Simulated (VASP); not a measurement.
A run of VASP 6.6.1 is set up as follows.

INCAR

```
PREC = Accurate
ENCUT = 600
EDIFF = 1E-6
ISMEAR = 0
SIGMA = 0.02
LREAL = False
LASPH = True
NELM = 80
ALGO = Normal
ISIF = 3
LWAVE = False
LCHARG = False
GGA = PS
IBRION = 2
NSW = 100
EDIFFG = -0.005
```

KPOINTS

```
regular mesh
0
Gamma
  12 12 4
```

Contents of POSCAR:

```
MoS2
1.0
    3.1407516797      0.0000000000      0.0000000000
   -1.5703758399      2.7199707416      0.0000000000
    0.0000000000      0.0000000000     12.5342799261
Mo S
2 4
Direct
    0.3333333333      0.6666666667      0.2500000000
    0.6666666667      0.3333333333      0.7500000000
    0.3333333333      0.6666666667      0.6255849278
    0.6666666667      0.3333333333      0.1255849278
    0.3333333333      0.6666666667      0.8744150722
    0.6666666667      0.3333333333      0.3744150722
```

Potentials or basis: VASP PAW PBE potentials, release 64 (Mo_sv, S).

Launch:

```bash
$ cat potpaw_PBE.64/Mo_sv/POTCAR potpaw_PBE.64/S/POTCAR > POTCAR
$ mpirun -np 1 vasp_std > vasp.out
```

**Question.** Predict the space group after relaxing (to 0.1 Å).

**Answer.** P6_3/mmc (No. 194).

**Question.** Estimate the band gap on the k mesh.

**Answer.** 0.97 eV (least direct gap 1.74 eV).

**Question.** Estimate the relaxed volume.

**Answer.** 17.85 Å³/atom.

Final structure:
```yaml
crystal:
  lattice:
    - [3.14153, 0.00000, 0.00000]
    - [-1.57077, 2.72065, 0.00000]
    - [0.00000, 0.00000, 12.53240]
  atoms:
    - { symbol: Mo, position: [0.33333, 0.66667, 0.25000] }
    - { symbol: Mo, position: [0.66667, 0.33333, 0.75000] }
    - { symbol: S, position: [0.33333, 0.66667, 0.62561] }
    - { symbol: S, position: [0.66667, 0.33333, 0.12561] }
    - { symbol: S, position: [0.33333, 0.66667, 0.87439] }
    - { symbol: S, position: [0.66667, 0.33333, 0.37439] }
```

Caveat: the PAW data sets were made with another functional, which shifts forces and pressure a little; this functional lacks dispersion, which binds layers or chains, so the pressure and a relaxed spacing across them are unreliable. A hybrid or GW would open this gap; PBEsol tends to underestimate it.

Cost: the PBEsol cell relaxation behind this (6 atoms in its input) took 3 min on one MPI rank of Intel Xeon 6975P-C (Granite Rapids). The host was shared with other jobs.
